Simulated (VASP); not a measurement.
Input of a VASP 6.6.1 run:

Contents of INCAR:

```
ALGO = Normal ; EDIFF = 1E-6
ENCUT = 500 ; GGA = PE
GGA_COMPAT = False ; ISIF = 2
ISMEAR = 0 ; LASPH = True
LCHARG = False ; LREAL = False
LWAVE = False ; NBANDS = 36
NELM = 120 ; PREC = Accurate
SIGMA = 0.1
```

The input KPOINTS:

```
k-points
0
Gamma
  4 4 6
```

Contents of POSCAR:

```
MoW3
1.0
    4.4789307969      0.0000000000      0.0000000000
    0.0000000000      4.4789307969      0.0000000000
    0.0000000000      0.0000000000      3.1983272922
Mo W
1 3
Direct
    0.5000000000      0.5000000000      0.5000000000
    0.0000000000      0.0000000000      0.5000000000
    0.0000000000      0.5000000000      0.0000000000
    0.5000000000      0.0000000000      0.0000000000
```

Potentials or basis: VASP PAW PBE potentials, release 64 (Mo_sv, W_sv).

Run with:

```bash
$ cat potpaw_PBE.64/Mo_sv/POTCAR potpaw_PBE.64/W_sv/POTCAR > POTCAR
$ mpirun -np 1 vasp_std > vasp.out
```

Task: Predict the band gap on the k mesh.

Result: Zero (bands 28 and 29 overlap by 1.50 eV).

Task: Predict the pressure.

Result: 0.7 GPa.

Stress tensor (GPa, compression positive):
```
 1.28  0.00  0.00
 0.00  1.28  0.00
 0.00  0.00 -0.33
```

Caveat: spin-orbit coupling is left out, which moves the levels of the heavy elements.

Time and hardware: the PBE single point behind this (4 atoms in its input) took 54 s of wall time on one MPI rank of Intel Xeon 8259CL. The host was shared with other jobs, which can slow a run.
